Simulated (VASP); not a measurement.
# Hf8HO16 (a cell with a defect) in VASP: further runs

The runs below take Hf8HO16 (a cell with a defect) through single point, with PBE, LDA.

All numbers are computed with VASP 6.6.1; they aren't measurements. Logs are shortened: lines on timing, memory, paths and dates and some standing lists are left out, and cuts for length are marked.

### 1 The cell of the first run

The cell holds a defect, 25 atoms: a = 7.328 Å, b = 7.328 Å, c = 7.328 Å, α = 121.07°, β = 121.07°, γ = 88.16°.

### 2 Single point, PBE

File INCAR:

```
SYSTEM = Hf8HO16
PREC = Accurate ; ENCUT = 520
EDIFF = 1E-6 ; ISMEAR = -1
SIGMA = 0.01 ; LREAL = .False.
LASPH = .True. ; NELM = 120
ALGO = Normal ; ISIF = 2
LWAVE = .False. ; LCHARG = .False.
GGA = PE ; NBANDS = 106
NELECT = 176.0 ; GGA_COMPAT = .False.
```

File KPOINTS:

```
Automatic mesh
0
Gamma
  1 1 1
  0.25 0.25 0.25
```

File POSCAR:

```
Hf8HO16
1.0
   -3.6047748000      3.6047748000      5.2647067900
    3.6047748000     -3.6047748000      5.2647067900
    3.6047748000      3.6047748000     -5.2647067900
Hf O H
8 16 1
Direct
   -0.0437045216     -0.0145178162      0.4796503515
    0.0052041024      0.5362544748      0.0090158198
    0.5086425537      0.0432628578      0.0123114487
    0.4516932921      0.4806888621      0.4718465353
   -0.0040255790      0.0206067503      0.0452211328
   -0.0068974806      0.5275761293      0.4881919392
    0.4824457939      0.0258061725      0.4752288548
    0.4729922390      0.5055719441      0.0125776234
    0.1303621657      0.3076851707      0.8094670713
    0.1158641484      0.9039989578      0.2893152993
    0.6137868711      0.3986855005      0.2833225532
    0.6371956582      0.8147451684      0.7904948736
    0.4955737780      0.1751416944      0.8092107446
    0.3806463098      0.6687747110      0.2807090751
    0.8834772068      0.1672405088      0.2832662390
    1.0024602582      0.6792807076      0.8197664664
    0.0953003237      0.3758055026      0.2056500173
    0.1823251043      0.8626637208      0.6854143843
    0.6819676350      0.3567733954      0.6792970812
    0.5993978757      0.8840432577      0.2105791740
    0.3320535777      0.1138183082      0.2093620384
    0.3240922081      0.5010366874      0.6825139257
    0.8033944242     -0.0253705239      0.6757678732
    0.8282093523      0.6114009403      0.2111409290
    0.6887084249      0.8594601457      0.6763355924
```

Potentials or basis: VASP PAW PBE potentials, release 64 (Hf_pv, O, H).

On the command line:

```console
cat potpaw_PBE.64/Hf_pv/POTCAR potpaw_PBE.64/O/POTCAR potpaw_PBE.64/H/POTCAR > POTCAR
mpirun -np 1 vasp_std > vasp.out
```

OUTCAR:

```text
SYSTEM = Hf8HO16
   PREC = Accurate
   ENCUT = 520
   EDIFF = 1E-6
   ISMEAR = -1
   LREAL = .False.
   LASPH = .True.
   NELM = 120
   ISIF = 2
   GGA = PE
   NELECT = 176.0

 ion  position               nearest neighbor table
   1  0.956  0.985  0.480-   9 2.04  10 2.11  18 2.13  20 2.14  24 2.23  23 2.26  15 2.30   6 3.39
                             7 3.46   5 3.48   2 3.51   3 3.53   8 3.53   3 3.73   2 3.74   8 3.80
   2  0.005  0.536  0.009-  19 2.05  16 2.12   9 2.13  17 2.15  10 2.20  14 2.24  24 2.30   8 3.42
                             5 3.42   4 3.50   1 3.51   7 3.55   6 3.59   1 3.74   6 3.74   4 3.75
   3  0.509  0.043  0.012-  18 2.06  13 2.12  11 2.13  20 2.15  15 2.23  12 2.24  21 2.27   8 3.39
                             5 3.46   4 3.47   1 3.53   6 3.55   7 3.56   1 3.73   7 3.77   6 3.78
   4  0.452  0.481  0.472-  12 2.08  11 2.11  22 2.13  17 2.13  19 2.16  21 2.18  14 2.31   7 3.35
                             5 3.37   6 3.42   3 3.47   2 3.50   8 3.54   2 3.75   8 3.79   3 3.80
   5  0.996  0.021  0.045-  21 2.04  25 2.09  15 2.09  23 2.14  10 2.15  17 2.18  16 2.19  12 2.23
                             7 3.31   4 3.37   2 3.42   3 3.46   6 3.46   1 3.48   6 3.80   1 3.87
   6  0.993  0.528  0.488-  16 2.05  18 2.13  22 2.15  24 2.16  15 2.16  17 2.29  11 2.30   1 3.39
                             4 3.42   5 3.46   8 3.53   3 3.55   2 3.59   8 3.72   2 3.74   3 3.78
   7  0.482  0.026  0.475-  13 2.05  21 2.11  19 2.12  14 2.15  23 2.19  10 2.23  20 2.27  25 2.32
                             5 3.31   4 3.35   1 3.46   8 3.53   2 3.55   3 3.56   8 3.72   3 3.77
   8  0.473  0.506  0.013-  22 2.06  24 2.13  13 2.15  14 2.16   9 2.18  11 2.25  20 2.30   3 3.39
                             2 3.42   6 3.53   7 3.53   1 3.53   4 3.54   6 3.72   7 3.72   4 3.79
   9  0.130  0.308  0.809-   1 2.04   2 2.13   8 2.18
  10  0.116  0.904  0.289-   1 2.11   5 2.15   2 2.20   7 2.23
  11  0.614  0.399  0.283-   4 2.11   3 2.13   8 2.25   6 2.30
  12  0.637  0.815  0.790-  25 1.25   4 2.08   5 2.23   3 2.24
  13  0.496  0.175  0.809-   7 2.05   3 2.12   8 2.15
  14  0.381  0.669  0.281-   7 2.15   8 2.16   2 2.24   4 2.31
  15  0.883  0.167  0.283-   5 2.09   6 2.16   3 2.23   1 2.30
  16  0.002  0.679  0.820-   6 2.05   2 2.12   5 2.19
  17  0.095  0.376  0.206-   4 2.13   2 2.15   5 2.18   6 2.29
  18  0.182  0.863  0.685-   3 2.06   6 2.13   1 2.13
  19  0.682  0.357  0.679-   2 2.05   7 2.12   4 2.16
  20  0.599  0.884  0.211-   1 2.14   3 2.15   7 2.27   8 2.30
  21  0.332  0.114  0.209-   5 2.04   7 2.11   4 2.18   3 2.27
  22  0.324  0.501  0.683-   8 2.06   4 2.13   6 2.15
  23  0.803  0.975  0.676-  25 1.21   5 2.14   7 2.19   1 2.26
  24  0.828  0.611  0.211-   8 2.13   6 2.16   1 2.23   2 2.30
  25  0.689  0.859  0.676-  23 1.21  12 1.25   5 2.09   7 2.32

  LATTYP: Found a body centered tetragonal cell.
 ALAT       =     7.2095496000
 C/A-ratio  =     1.4604814675

  Lattice vectors:

 A1 = (  -3.6047748000,   3.6047748000,   5.2647067900)
 A2 = (   3.6047748000,  -3.6047748000,   5.2647067900)
 A3 = (   3.6047748000,   3.6047748000,  -5.2647067900)

Analysis of symmetry for initial positions (statically):
=====================================================================
 Subroutine PRICEL returns:
 Original cell was already a primitive cell.

 Routine SETGRP: Setting up the symmetry group for a
 body centered tetragonal supercell.

 Subroutine GETGRP returns: Found  1 space group operations
 (whereof  1 operations were pure point group operations)
 out of a pool of 16 trial point group operations.

The static configuration has the point symmetry C_1 .

Analysis of symmetry for dynamics (positions and initial velocities):
=====================================================================
 Subroutine PRICEL returns:
 Original cell was already a primitive cell.

 Routine SETGRP: Setting up the symmetry group for a
 body centered tetragonal supercell.

 Subroutine GETGRP returns: Found  1 space group operations
 (whereof  1 operations were pure point group operations)
 out of a pool of 16 trial point group operations.

The dynamic configuration has the point symmetry C_1 .

 Subroutine INISYM returns: Found  1 space group operations
 (whereof  1 operations are pure point group operations),
 and found     1 'primitive' translations

----------------------------------------------------------------------------------------

                                     Primitive cell

  volume of cell :     273.6469

  direct lattice vectors                    reciprocal lattice vectors
    -3.604774800  3.604774800  5.264706790     0.000000000  0.138704920  0.094972051
     3.604774800 -3.604774800  5.264706790     0.138704920  0.000000000  0.094972051
     3.604774800  3.604774800 -5.264706790     0.138704920  0.138704920  0.000000000

  length of vectors
     7.328433687  7.328433687  7.328433687     0.168103377  0.168103377  0.196158379

[... 59 lines left out ...]
   NGXF,Y,Z  is equivalent  to a cutoff of  25.41, 25.41, 25.41 a.u.
 SYSTEM =  Hf8HO16
   PREC   = accura    normal or accurate (medium, high low for compatibility)
   ISTART =      0    job   : 0-new  1-cont  2-samecut
   ICHARG =      2    charge: 1-file 2-atom 10-const
   ISPIN  =      1    spin polarized calculation?
   LNONCOLLINEAR =      F non collinear calculations
   LSORBIT =      F    spin-orbit coupling
   LASPH  =      T    aspherical Exc in radial PAW
   ENCUT  =  520.0 eV  38.22 Ry    6.18 a.u.  13.63 13.63 13.63*2*pi/ulx,y,z
   NELM   =    120;   NELMIN=  2; NELMDL= -5     # of ELM steps
   EDIFF  = 0.1E-05   stopping-criterion for ELM
   LREAL  =      F    real-space projection
   EDIFFG = 0.1E-04   stopping-criterion for IOM
   NSW    =      0    number of steps for IOM
   IBRION =     -1    ionic relax: 0-MD 1-quasi-New 2-CG
   NFREE  =      0    steps in history (QN), initial steepest desc. (CG)
   ISIF   =      2    stress and relaxation
   ISYM   =      2    0-nonsym 1-usesym 2-fastsym
   POTIM  = 0.5000    time-step for ionic-motion
   TEBEG  =    0.0;   TEEND  =   0.0 temperature during run
   PSTRESS=    0.0 pullay stress
   NELECT =     176.0000    total number of electrons
   NUPDOWN=      -1.0000    fix difference up-down
   EMIN   =  10.00;   EMAX   =-10.00  energy-range for DOS
   EFERMI =   0.00;   METHOD = LEGACY
   ISMEAR =    -1;   SIGMA  =   0.01  broadening in eV -4-tet -1-fermi 0-gaus
   EFERMI_NEDOS =   21; number of points for ismear=-14 and -15
   IALGO  =     38    algorithm
   IMIX   =      4    mixing-type and parameters
     AMIX     =   0.40;   BMIX     =  1.00
     AMIX_MAG =   1.60;   BMIX_MAG =  1.00
  volume/ion in A,a.u.               =      10.95        73.87
  Fermi-wavevector in a.u.,A,eV,Ry     =   1.413130  2.670429 27.169984  1.996937
  Thomas-Fermi vector in A             =   2.534808
   LORBIT       =      0    0 simple, 1 ext, 2 COOP (PROOUT), +10 PAW based schemes
   GGA     = PE    functional components
   LHFCALC =     F    Hartree Fock is set to
   AEXX    =    0.0000 exact exchange contribution
   IVDW    =     0    specifies the selected vdW correction
   LEPSILON=     F    determine dielectric tensor
   LRPA    =     F    only Hartree local field effects (RPA)
 non-spin polarized calculation
  energy-cutoff  :      520.00
  volume of cell :      273.65
 maximum number of plane-waves:      7352
 NGX is ok and might be reduce to    54
   NGX = 27   NGY = 27   NGZ = 27

 number of electron     175.9999999 magnetization

 Free energy of the ion-electron system (eV)
  ---------------------------------------------------
  ext. energy  EPLUGINS =         0.00000000
  ---------------------------------------------------
  free energy    TOTEN  =      -251.74436916 eV

  energy without entropy =     -251.74436916  energy(sigma->0) =     -251.74436916

 E-fermi :   3.4227     XC(G=0): -11.5631

 val. band max:        3.1680195222   @ k =   0.2500   0.2500   0.2500
 cond. band min:       7.8171563933   @ k =   0.2500   0.2500   0.2500
 fundamental gap:      4.6491368711
 Fermi energy:         3.4227447869

 k-point     1 :       0.2500    0.2500    0.2500
  band No.  band energies     occupation
      1     -26.4014      2.00000
      2     -26.2483      2.00000
      3     -26.1998      2.00000
      4     -26.1636      2.00000
      5     -26.1459      2.00000
      6     -26.1155      2.00000
[... 92 lines left out ...]
     99       9.2336      0.00000
    100       9.2833      0.00000
 [bands above 100 left out]

------------------------ aborting loop because EDIFF is reached ----------------------------------------

  FORCE on cell =-STRESS in cart. coord.  units (eV):
  Direction    XX          YY          ZZ          XY          YZ          ZX
  --------------------------------------------------------------------------------------
  -------------------------------------------------------------------------------------
  Total      -14.0596772     -8.3902752    -10.9572449     -2.4051158      1.1470208      1.4459625
  in kB      -82.3181262    -49.1242952    -64.1536682    -14.0817333      6.7157017      8.4659786
  external PRESSURE =     -65.1986966 kB  Pullay stress =       0.0000000 kB

 VOLUME and BASIS-vectors are now :
 -----------------------------------------------------------------------------
  energy-cutoff  :      520.00
  volume of cell :      273.65
      direct lattice vectors                 reciprocal lattice vectors
    -3.604774800  3.604774800  5.264706790     0.000000000  0.138704920  0.094972051
     3.604774800 -3.604774800  5.264706790     0.138704920  0.000000000  0.094972051
     3.604774800  3.604774800 -5.264706790     0.138704920  0.138704920  0.000000000

 POSITION                                       TOTAL-FORCE (eV/Angst)
 -----------------------------------------------------------------------------------
      1.83424      1.62382      7.69767        -0.049398      0.039954     -0.016564
      1.94682     -1.88182      2.80316        -0.037342      0.023952      0.047932
     -1.63321      1.72197      2.84080         0.001489      0.004035      0.046499
      1.80542      1.59638      2.42458        -0.046142      0.019961     -0.031935
     -3.35297      3.67899      5.11393        -0.042544      0.034776     -0.031842
      0.08170      3.43794      5.43574        -0.029834      0.033193      0.044670
[... 17 lines left out ...]
     -0.02043      1.54266      6.46753         0.052758      0.003579     -0.010405
      3.05356      1.82252      4.58995         0.011827      0.008916     -0.017676
 -----------------------------------------------------------------------------------
    total drift:                               -0.000240      0.000191     -0.000386

  FREE ENERGIE OF THE ION-ELECTRON SYSTEM (eV)
  ---------------------------------------------------
  free  energy   TOTEN  =      -251.7443691580 eV

  energy  without entropy=     -251.7443691580  energy(sigma->0) =     -251.74436916
```

Run time: 1.8 min. Hardware: 1 thread of Intel Xeon 8481C, shared host; peak memory 0.42 GiB.

Results:

| Property | Result |
| --- | --- |
| Free energy | -251.7444 eV |
| Largest force | 0.086 eV/Å |

Forces in eV/Å, atoms in the order of the input:
```
Hf  -0.049  0.040 -0.017
Hf  -0.037  0.024  0.048
Hf   0.001  0.004  0.046
Hf  -0.046  0.020 -0.032
Hf  -0.043  0.035 -0.032
Hf  -0.030  0.033  0.045
Hf  -0.010  0.004  0.056
Hf  -0.041  0.030 -0.043
O    0.002 -0.023  0.011
O    0.001 -0.052  0.010
O   -0.013 -0.049 -0.029
O    0.005  0.000 -0.044
O    0.001 -0.001 -0.027
O   -0.010 -0.041  0.011
O   -0.018 -0.038  0.031
O    0.007 -0.005 -0.026
O    0.028  0.026  0.016
O    0.016 -0.020 -0.016
O    0.007 -0.005 -0.025
O    0.044  0.012  0.021
O    0.077  0.011 -0.037
O    0.009 -0.007  0.010
O    0.035 -0.011  0.051
O    0.053  0.004 -0.010
H    0.012  0.009 -0.018
```

Caveat: the k points lie up to 1.06 Å⁻¹ apart, too coarse for converged energies, forces and pressures; the cell carries a net charge on a neutralising background, which shifts energy and pressure; the cell is charged against a uniform background, so pressure and absolute levels hang on convention; spin-orbit coupling is left out, which moves the levels of the heavy elements.

### 3 Single point, LDA

File INCAR:

```
SYSTEM = Hf8HO16
ALGO = Normal ; EDIFF = 1E-6
ENCUT = 520 ; GGA_COMPAT = .False.
ISIF = 2 ; ISMEAR = -1
LASPH = .True. ; LCHARG = .True.
LELF = .True. ; LREAL = .False.
LVHAR = .True. ; LWAVE = .False.
NBANDS = 106 ; NELECT = 176.0
NELM = 120 ; PREC = Accurate
SIGMA = 0.01
```

KPOINTS is that of step 2.

File POSCAR:

```
Hf8HO16
1.0
   -3.6047748000      3.6047748000      5.2647067900
    3.6047748000     -3.6047748000      5.2647067900
    3.6047748000      3.6047748000     -5.2647067900
Hf O H
8 16 1
Direct
   -0.0437045500     -0.0145178800      0.4796502600
    0.0052041200      0.5362545300      0.0090159000
    0.5086426400      0.0432628900      0.0123115000
    0.4516932500      0.4806887800      0.4718464600
   -0.0040255700      0.0206067400      0.0452211700
   -0.0068975400      0.5275760800      0.4881918800
    0.4824457900      0.0258062500      0.4752288800
    0.4729922600      0.5055719100      0.0125776000
    0.1303621900      0.3076852800      0.8094671100
    0.1158641300      0.9039989000      0.2893152900
    0.6137867800      0.3986854700      0.2833225100
    0.6371956900      0.8147452100      0.7904949300
    0.4955737200      0.1751417000      0.8092107700
    0.3806463700      0.6687746800      0.2807091100
    0.8834772100      0.1672405900      0.2832663000
    1.0024603100      0.6792807500      0.8197665200
    0.0953003700      0.3758055300      0.2056500300
    0.1823251400      0.8626636400      0.6854143700
    0.6819676300      0.3567734300      0.6792970400
    0.5993978700      0.8840431800      0.2105791600
    0.3320535400      0.1138182500      0.2093619900
    0.3240921800      0.5010366100      0.6825138500
    0.8033943800     -0.0253705000      0.6757678900
    0.8282093400      0.6114009800      0.2111409600
    0.6887083900      0.8594602200      0.6763355700
```

Potentials or basis: VASP PAW LDA potentials, release 64 (Hf_pv, O, H).

On the command line:

```console
cat potpaw_LDA.64/Hf_pv/POTCAR potpaw_LDA.64/O/POTCAR potpaw_LDA.64/H/POTCAR > POTCAR
mpirun -np 1 vasp_std > vasp.out
```

Run time: 33 s. Hardware: 1 thread of Intel Xeon (Emerald Rapids), shared host; peak memory 0.33 GiB.

Results (log left out):

```
Free energy   : -273.2729 eV
Largest force : 0.236 eV/Å
```

Forces in eV/Å, atoms in the order of the input:
```
Hf  -0.095  0.050 -0.069
Hf  -0.073  0.034  0.132
Hf   0.050 -0.001  0.128
Hf  -0.094  0.013 -0.134
Hf   0.018  0.137 -0.083
Hf  -0.026  0.041  0.138
Hf  -0.001 -0.025  0.137
Hf  -0.052  0.059 -0.107
O    0.015 -0.061  0.042
O   -0.052 -0.139  0.015
O   -0.092 -0.121 -0.101
O    0.000 -0.017 -0.041
O   -0.001 -0.023 -0.064
O   -0.075 -0.075  0.072
O   -0.137 -0.086  0.103
O    0.001 -0.026 -0.061
O    0.047  0.150  0.048
O    0.035 -0.041 -0.046
O    0.025 -0.024 -0.070
O    0.113  0.102  0.065
O    0.187  0.078 -0.121
O    0.016 -0.025  0.029
O    0.083 -0.045  0.118
O    0.134  0.081 -0.065
H   -0.028 -0.036 -0.064
```

Levels at points of the mesh, in eV from the Fermi level:
```csv
k point,band 85,band 86,band 87,band 88,band 89,band 90,band 91,band 92
"(0.25, 0.25, 0.25)",-0.62,-0.56,-0.49,-0.32,4.15,4.28,4.42,4.51
```

Caveat: the k points lie up to 1.06 Å⁻¹ apart, too coarse for converged energies, forces and pressures; the cell carries a net charge on a neutralising background, which shifts energy and pressure; the cell is charged against a uniform background, so pressure and absolute levels hang on convention; spin-orbit coupling is left out, which moves the levels of the heavy elements.

### 4 Single point, PBE

File INCAR:

```
ALGO = Normal
EDIFF = 1E-6
ENCUT = 520
GGA = PE
GGA_COMPAT = F
ISIF = 2
ISMEAR = -1
LASPH = T
LCHARG = F
LREAL = F
LWAVE = F
NBANDS = 106
NELECT = 176.0
NELM = 120
PREC = Accurate
SIGMA = 0.01
```

KPOINTS is that of step 3.

File POSCAR:

```
Hf8HO16
1.0
   -3.6047748000      3.6047748000      5.2647067900
    3.6047748000     -3.6047748000      5.2647067900
    3.6047748000      3.6047748000     -5.2647067900
Hf O H
8 16 1
Direct
   -0.0421424793     -0.0140651358      0.4771869522
    0.0050960904      0.5355988558      0.0082246469
    0.5088537729      0.0402662484      0.0098265501
    0.4548967070      0.4856880896      0.4769726530
   -0.0083655293      0.0194993182      0.0456010456
   -0.0065814776      0.5277349795      0.4874849602
    0.4784809303      0.0275584482      0.4716988146
    0.4732757372      0.5047707698      0.0122014557
    0.1303952841      0.3069487542      0.8105281639
    0.1167100097      0.9040414402      0.2889055649
    0.6145862372      0.3992920668      0.2835308880
    0.6393052292      0.8141671928      0.8020992046
    0.4961161630      0.1753312141      0.8085560574
    0.3837735894      0.6713201235      0.2841149744
    0.8855291246      0.1694384828      0.2879471139
    1.0023913952      0.6796028538      0.8192314815
    0.0947232064      0.3763088966      0.2052402830
    0.1821201146      0.8624173970      0.6835859760
    0.6832808187      0.3553761463      0.6786114628
    0.6000713633      0.8854995958      0.2136720163
    0.3296878668      0.1143004868      0.2085178802
    0.3226798376      0.4986318832      0.6814332757
    0.8058339946     -0.0247141439      0.6756361035
    0.8280814293      0.6123937530      0.2102712491
    0.7032649439      0.8527565294      0.6423584353
```

Potentials or basis: VASP PAW PBE potentials, release 64 (Hf_pv, O, H).

On the command line:

```console
cat potpaw_PBE.64/Hf_pv/POTCAR potpaw_PBE.64/O/POTCAR potpaw_PBE.64/H/POTCAR > POTCAR
mpirun -np 1 vasp_std > vasp.out
```

Run time: 84 s. Hardware: 1 thread of Intel Xeon 8481C, shared host; peak memory 0.42 GiB.

It converged, with:

```yaml
Free_energy: -251.8870 eV
Largest_force: 0.485 eV/Å
```

Forces on the atoms (eV/Å):
```
Hf  -0.059  0.017  0.014
Hf  -0.039  0.017  0.024
Hf  -0.038  0.013  0.030
Hf   0.019  0.037 -0.036
Hf   0.018  0.018 -0.120
Hf  -0.023  0.030  0.038
Hf   0.024 -0.068  0.037
Hf  -0.042  0.031 -0.065
O    0.024 -0.007 -0.017
O    0.011 -0.048  0.012
O    0.002 -0.045 -0.022
O    0.079  0.094 -0.118
O    0.012 -0.007 -0.029
O    0.018 -0.009  0.019
O    0.017 -0.006  0.006
O    0.007 -0.010 -0.031
O    0.047  0.011  0.000
O    0.009 -0.020 -0.024
O   -0.001  0.014 -0.037
O    0.079  0.025 -0.003
O    0.094 -0.005 -0.066
O    0.009 -0.004 -0.023
O    0.040  0.016  0.128
O    0.064 -0.008 -0.015
H   -0.372 -0.087  0.299
```

Levels at points of the mesh, in eV from the Fermi level:
```
           k point  band 84  band 85  band 86  band 87  band 88  band 89  band 90  band 91  band 92  band 93
(0.25, 0.25, 0.25)    -0.65    -0.54    -0.50    -0.43    -0.26     4.38     4.51     4.64     4.72     4.80
```

Caveat: the k points lie up to 1.06 Å⁻¹ apart, too coarse for converged energies, forces and pressures; the cell carries a net charge on a neutralising background, which shifts energy and pressure; the cell is charged against a uniform background, so pressure and absolute levels hang on convention; spin-orbit coupling is left out, which moves the levels of the heavy elements.
